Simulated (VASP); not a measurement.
Here is a VASP 6.6.1 calculation.

INCAR

```
SYSTEM = LiF
  PREC = Accurate
  ENCUT = 520
  EDIFF = 1E-7
  ISMEAR = 0
  SIGMA = 0.1
  LREAL = .FALSE.
  LASPH = .TRUE.
  NELM = 60
  ALGO = Normal
  ISIF = 2
  LWAVE = .FALSE.
  LCHARG = .FALSE.
  GGA = PE
  NBANDS = 24
```

File KPOINTS:

```
Automatic mesh
0
G
  6 6 4
  0 0 0
```

File POSCAR:

```
LiF
1.0
    1.3806627900     -2.3913737500      0.0000000000
    1.3806627900      2.3913737500      0.0000000000
    0.0000000000      0.0000000000      6.5490040700
Li F
3 3
Direct
    0.0000000000      0.5000000000      0.3333336300
    0.5000000000      0.0000000000      0.6666663700
    0.5000000000      0.5000000000      0.0000000000
    0.5000000000      0.0000000000      0.1666663700
    0.0000000000      0.5000000000      0.8333336300
    0.0000000000      0.0000000000      0.5000000000
```

Potentials or basis: VASP PAW PBE potentials, release 64 (Li_sv, F).

Run with:

```bash
$ cat potpaw_PBE.64/Li_sv/POTCAR potpaw_PBE.64/F/POTCAR > POTCAR
$ mpirun -np 1 vasp_std > vasp.out
```

Task: What does it give for the band gap on the k mesh?

Result: 9.73 eV (least direct gap 9.81 eV).

Caveat: the k points lie up to 0.44 Å⁻¹ apart. A k mesh can miss the band edges.

The PBE single point behind this (6 atoms in its input) took 51 s of wall time on one MPI rank of Intel Xeon Platinum 8259CL (Skylake/Cascade Lake). The host was shared with other jobs.
